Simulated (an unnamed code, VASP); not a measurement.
# As: VASP beside the unnamed code

```xyz
2
Lattice="0.0000 2.8744 2.8744 2.8744 0.0000 2.8744 2.8744 2.8744 0.0000" Properties=species:S:1:pos:R:3 pbc="T T T"
As   -0.7186   -0.7186   -0.7186
As    0.7186    0.7186    0.7186
```

Alike in both runs: task relaxation of cell and atoms; functional PBE; k mesh 12 × 12 × 12; occupations fermi-dirac, width 0.05 eV; no spin polarisation.

```csv
,VASP,unnamed code
version,VASP 6.6.1,unnamed code
potentials or method,"VASP PAW PBE potentials, release 64 (As)","PAW with the unnamed code's default frozen-core files, scalar-relativistic"
plane-wave cutoff (eV),600,420
valence electrons in the cell,10,30
```

The unnamed code gave:

```
relaxed volume (Å³/atom)                                     : 28.47
relaxed cell length with the largest relative difference (Å) : 4.318
```

Question: Estimate VASP's values.

Answer: Relaxed volume (Å³/atom): 28.53; relaxed cell length with the largest relative difference (Å): 4.322.

VASP's potentials hold 10 valence electrons a cell and the unnamed code's 30, so a difference there can come from the potentials and not from the codes.

Noted on VASP's run: the volume moved by over 15 %.

Time and hardware:

- unnamed code: 18 s of wall time on 1 thread of an Intel Xeon Platinum 8259CL (Skylake/Cascade Lake), started by `dft run input.yaml --threads 1 --pin off --max-ram 3072MiB --backend cpu --events-out ev --progress --plain --runs-dir out`.

Each run was timed once on a shared host, so it is rough. The unnamed code's time covers its whole relaxation, of 7 steps. The unnamed code was a development build. These times show the scale of the cost.
